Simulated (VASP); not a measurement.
Here is a VASP 6.6.1 calculation.

The input INCAR:

```
SYSTEM = Al
PREC     = Accurate       ! precision mode
ENCUT    = 500            ! plane-wave cutoff, eV
EDIFF    = 1E-6           ! SCF threshold, eV
ISMEAR   = 0              ! smearing method
SIGMA    = 0.15           ! smearing width, eV
LREAL    = .FALSE.        ! projectors in reciprocal space
LASPH    = .TRUE.         ! aspherical terms in the spheres
NELM     = 120            ! most SCF steps
ALGO     = Normal         ! electronic algorithm
ISIF     = 2              ! what is computed and relaxed
LWAVE    = .FALSE.        ! write WAVECAR
LCHARG   = .FALSE.        ! write CHGCAR
GGA      = PE             ! functional
IVDW     = 12             ! dispersion correction
NBANDS   = 10             ! bands
GGA_COMPAT= .FALSE.
```

File KPOINTS:

```
regular mesh
0
G
  27 27 15
  0 0 0
```

POSCAR

```
Al
1.0
    2.8124553515      0.0000000000      0.0000000000
   -1.4062276757      2.4356577814      0.0000000000
    0.0000000000      0.0000000000      4.9885212500
Al
2
Direct
    0.6666666667      0.3333333333      0.7500000000
    0.3333333333      0.6666666667      0.2500000000
```

Potentials or basis: VASP PAW PBE potentials, release 64 (Al).

Command:

```console
$ cat potpaw_PBE.64/Al/POTCAR > POTCAR
$ mpirun -np 1 vasp_std > vasp.out
```

(1) What does it give for the band gap on the k mesh?

(2) What does it give for the dispersion energy per atom?

(3) Predict the pressure.

## Answers

(1) zero (bands 3 and 4 overlap by 6.01 eV).

(2) -0.325 eV.

(3) -4.5 GPa.

Caveat: the cell stands under tension.

The PBE+D3(BJ) single point behind this (2 atoms in its input) needed 1.9 min (wall time) on one MPI rank of Intel Xeon Platinum 8259CL (Skylake/Cascade Lake). The host was shared, so the time is rough.
